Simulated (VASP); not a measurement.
# GaP (F-43m) in VASP: single point with HSE06

Aim: the single point of GaP with HSE06.

Program: VASP 6.6.1. These are calculated values, not measurements. Logs are shortened: lines on timing, memory, paths and dates and some standing lists are left out, and cuts for length are marked.

**1. The cell of the first run**

It takes space group F-43m (No. 216, cubic). The conventional cell has a = 5.438 Å, b = 5.438 Å, c = 5.438 Å, α = 90.00°, β = 90.00°, γ = 90.00°. Within 3.1 Å of Ga (site symmetry -43m) lie 4 P at 2.35 Å. P (site symmetry -43m) has 4 Ga at 2.35 Å within 3.1 Å.

**2. Single point, HSE06**

POSCAR reads:

```
GaP
1.0
    0.0000000000      2.7192440000      2.7192440000
    2.7192440000      0.0000000000      2.7192440000
    2.7192440000      2.7192440000      0.0000000000
Ga P
1 1
Direct
    0.0000000000      0.0000000000      0.0000000000
    0.2500000000      0.2500000000      0.2500000000
```

INCAR.step1 reads:

```
PREC = Accurate
ENCUT = 520
EDIFF = 1E-5
ISMEAR = -1
SIGMA = 0.05
LREAL = False
LASPH = True
NELM = 80
ALGO = Normal
ISIF = 2
LWAVE = True
GGA = PE
NBANDS = 16
KPAR = 2
```

INCAR.step2 reads:

```
PREC = Accurate
ENCUT = 520
EDIFF = 1E-6
ISMEAR = -1
SIGMA = 0.05
LREAL = False
LASPH = True
NELM = 80
ALGO = Normal
ISIF = 2
LWAVE = False
LCHARG = True
GGA = PE
LHFCALC = True
HFSCREEN = 0.2079
PRECFOCK = Normal
LVHAR = True
ISTART = 1
NBANDS = 16
KPAR = 2
```

KPOINTS reads:

```
Automatic mesh
0
Gamma
  8 8 8
```

Potentials or basis: VASP PAW PBE potentials, release 64 (Ga_d, P).

The run is started by

```bash
$ cat potpaw_PBE.64/Ga_d/POTCAR potpaw_PBE.64/P/POTCAR > POTCAR
$ cp INCAR.step1 INCAR
$ mpirun -np 2 vasp_std > vasp.out
$ cp INCAR.step2 INCAR
$ mpirun -np 2 vasp_std > vasp.out
```

OUTCAR:

```text
PREC = Accurate
   ENCUT = 520
   EDIFF = 1E-6
   ISMEAR = -1
   LREAL = False
   LASPH = True
   NELM = 80
   ISIF = 2
   GGA = PE
   LHFCALC = True
   HFSCREEN = 0.2079
   PRECFOCK = Normal
   ISTART = 1

 ion  position               nearest neighbor table
   1  0.000  0.000  0.000-   2 2.35   2 2.35   2 2.35   2 2.35
   2  0.250  0.250  0.250-   1 2.35   1 2.35   1 2.35   1 2.35

  LATTYP: Found a face centered cubic cell.
 ALAT       =     5.4384880000

  Lattice vectors:

 A1 = (   0.0000000000,   2.7192440000,   2.7192440000)
 A2 = (   2.7192440000,   0.0000000000,   2.7192440000)
 A3 = (   2.7192440000,   2.7192440000,   0.0000000000)

Analysis of symmetry for initial positions (statically):
=====================================================================
 Subroutine PRICEL returns:
 Original cell was already a primitive cell.

 Routine SETGRP: Setting up the symmetry group for a
 face centered cubic supercell.

 Subroutine GETGRP returns: Found 24 space group operations
 (whereof 24 operations were pure point group operations)
 out of a pool of 48 trial point group operations.

The static configuration has the point symmetry T_d .

Analysis of symmetry for dynamics (positions and initial velocities):
=====================================================================
 Subroutine PRICEL returns:
 Original cell was already a primitive cell.

 Routine SETGRP: Setting up the symmetry group for a
 face centered cubic supercell.

 Subroutine GETGRP returns: Found 24 space group operations
 (whereof 24 operations were pure point group operations)
 out of a pool of 48 trial point group operations.

The dynamic configuration has the point symmetry T_d .

 Subroutine INISYM returns: Found 24 space group operations
 (whereof 24 operations are pure point group operations),
 and found     1 'primitive' translations

----------------------------------------------------------------------------------------

                                     Primitive cell

  volume of cell :      40.2137

  direct lattice vectors                    reciprocal lattice vectors
     0.000000000  2.719244000  2.719244000    -0.183874636  0.183874636  0.183874636
     2.719244000  0.000000000  2.719244000     0.183874636 -0.183874636  0.183874636
[... 85 lines left out ...]
   EDIFF  = 0.1E-05   stopping-criterion for ELM
   LREAL  =      F    real-space projection
   EDIFFG = 0.1E-04   stopping-criterion for IOM
   NSW    =      0    number of steps for IOM
   IBRION =     -1    ionic relax: 0-MD 1-quasi-New 2-CG
   NFREE  =      0    steps in history (QN), initial steepest desc. (CG)
   ISIF   =      2    stress and relaxation
   ISYM   =      3    0-nonsym 1-usesym 2-fastsym
   POTIM  = 0.5000    time-step for ionic-motion
   TEBEG  =    0.0;   TEEND  =   0.0 temperature during run
   PSTRESS=    0.0 pullay stress
   NELECT =      18.0000    total number of electrons
   NUPDOWN=      -1.0000    fix difference up-down
   EMIN   =  10.00;   EMAX   =-10.00  energy-range for DOS
   EFERMI =   0.00;   METHOD = LEGACY
   ISMEAR =    -1;   SIGMA  =   0.05  broadening in eV -4-tet -1-fermi 0-gaus
   EFERMI_NEDOS =   21; number of points for ismear=-14 and -15
   IALGO  =     38    algorithm
   IMIX   =      1    mixing-type and parameters
     AMIX     =   0.40;   BMIX     =  1.00
     AMIX_MAG =   1.60;   BMIX_MAG =  1.00
  volume/ion in A,a.u.               =      20.11       135.69
  Fermi-wavevector in a.u.,A,eV,Ry     =   1.252297  2.366499 21.337321  1.568249
  Thomas-Fermi vector in A             =   2.386204
   LORBIT       =      0    0 simple, 1 ext, 2 COOP (PROOUT), +10 PAW based schemes
   GGA     = PE    functional components
   LHFCALC =     T    Hartree Fock is set to
   PRECFOCK=normal    Normal, Fast or Accurate (Low or Medium for compatibility)
   ENCUT4O =  -1.0   cutoff for four orbital integrals eV
   NKREDX  =     1    reduce k-point grid by
   NKREDY  =     1    reduce k-point grid by
   NKREDZ  =     1    reduce k-point grid by
   AEXX    =    0.2500 exact exchange contribution
   HFSCREEN=    0.2079 screening length (either q_TF or 0.3 A-1)
   HFSCREENC=   0.2079 screening length for correlation (either q_TF or 0.3 A-1)
   ENCUTFOCK=  -1.0 apply spherical cutoff to Coloumb kernel
   IVDW    =     0    specifies the selected vdW correction
   LEPSILON=     F    determine dielectric tensor
   LRPA    =     F    only Hartree local field effects (RPA)
 non-spin polarized calculation
  energy-cutoff  :      520.00
  volume of cell :       40.21
 maximum number of plane-waves:      1106
 NGX is ok and might be reduce to    30

 number of electron      17.9999987 magnetization

 Free energy of the ion-electron system (eV)
  ---------------------------------------------------
  ext. energy  EPLUGINS =         0.00000000
  ---------------------------------------------------
  free energy    TOTEN  =       -10.78946414 eV

  energy without entropy =      -10.78946414  energy(sigma->0) =      -10.78946414

 E-fermi :   5.2464     XC(G=0):  -8.1819

 val. band max:        4.2809904388   @ k =   0.0000   0.0000   0.0000
 cond. band min:       6.5575636575   @ k =   0.5000   0.5000   0.0000
 fundamental gap:      2.2765732187
 Fermi energy:         5.2463820536

 k-point     1 :       0.0000    0.0000    0.0000
  band No.  band energies     occupation
      1     -12.7790      2.00000
      2     -12.7790      2.00000
      3     -12.7790      2.00000
      4     -12.6760      2.00000
      5     -12.6760      2.00000
      6      -9.5556      2.00000
[... 433 lines left out ...]
      3     -12.7382      2.00000
      4     -12.6813      2.00000
      5     -12.6700      2.00000
      6      -6.8598      2.00000
[... 8 lines left out ...]
     15      17.4741      0.00000
     16      18.1715      0.00000

 [... further k-points ...]
[... 5 lines left out ...]
  --------------------------------------------------------------------------------------
  -------------------------------------------------------------------------------------
  Total        0.2852589      0.2852589      0.2852589     -0.0000000      0.0000000     -0.0000000
  in kB       11.3651506     11.3651506     11.3651506     -0.0000000      0.0000000     -0.0000000
  external PRESSURE =      11.3651506 kB  Pullay stress =       0.0000000 kB

 VOLUME and BASIS-vectors are now :
 -----------------------------------------------------------------------------
  energy-cutoff  :      520.00
  volume of cell :       40.21
      direct lattice vectors                 reciprocal lattice vectors
     0.000000000  2.719244000  2.719244000    -0.183874636  0.183874636  0.183874636
     2.719244000  0.000000000  2.719244000     0.183874636 -0.183874636  0.183874636
     2.719244000  2.719244000  0.000000000     0.183874636  0.183874636 -0.183874636

 POSITION                                       TOTAL-FORCE (eV/Angst)
 -----------------------------------------------------------------------------------
      0.00000      0.00000      0.00000         0.000000      0.000000      0.000000
      1.35962      1.35962      1.35962        -0.000000     -0.000000     -0.000000
 -----------------------------------------------------------------------------------
    total drift:                               -0.000023     -0.000019     -0.000015

  FREE ENERGIE OF THE ION-ELECTRON SYSTEM (eV)
  ---------------------------------------------------
  free  energy   TOTEN  =       -10.7894641441 eV

  energy  without entropy=      -10.7894641441  energy(sigma->0) =      -10.78946414
```

OUTCAR.step1:

```text
PREC = Accurate
   ENCUT = 520
   EDIFF = 1E-5
   ISMEAR = -1
   LREAL = False
[... 678 lines left out ...]
      0.00000      0.00000      0.00000        -0.000000     -0.000000     -0.000000
      1.35962      1.35962      1.35962         0.000000      0.000000      0.000000
 -----------------------------------------------------------------------------------
    total drift:                                0.000002      0.000002      0.000001

  FREE ENERGIE OF THE ION-ELECTRON SYSTEM (eV)
  ---------------------------------------------------
  free  energy   TOTEN  =        -9.1114848015 eV

  energy  without entropy=       -9.1114847983  energy(sigma->0) =       -9.11148480
```

It took 76 min on 2 MPI ranks of AMD EPYC 9R14 (Zen 4), shared host; peak memory 0.28 GiB.

Results:

- Free energy: -10.7895 eV
- Pressure: 1.1 GPa
- Band gap on the k mesh: 2.28 eV (least direct gap 2.85 eV)

Caveat: the PAW data sets were made with another functional, which shifts forces and pressure a little. A k mesh can miss the band edges.
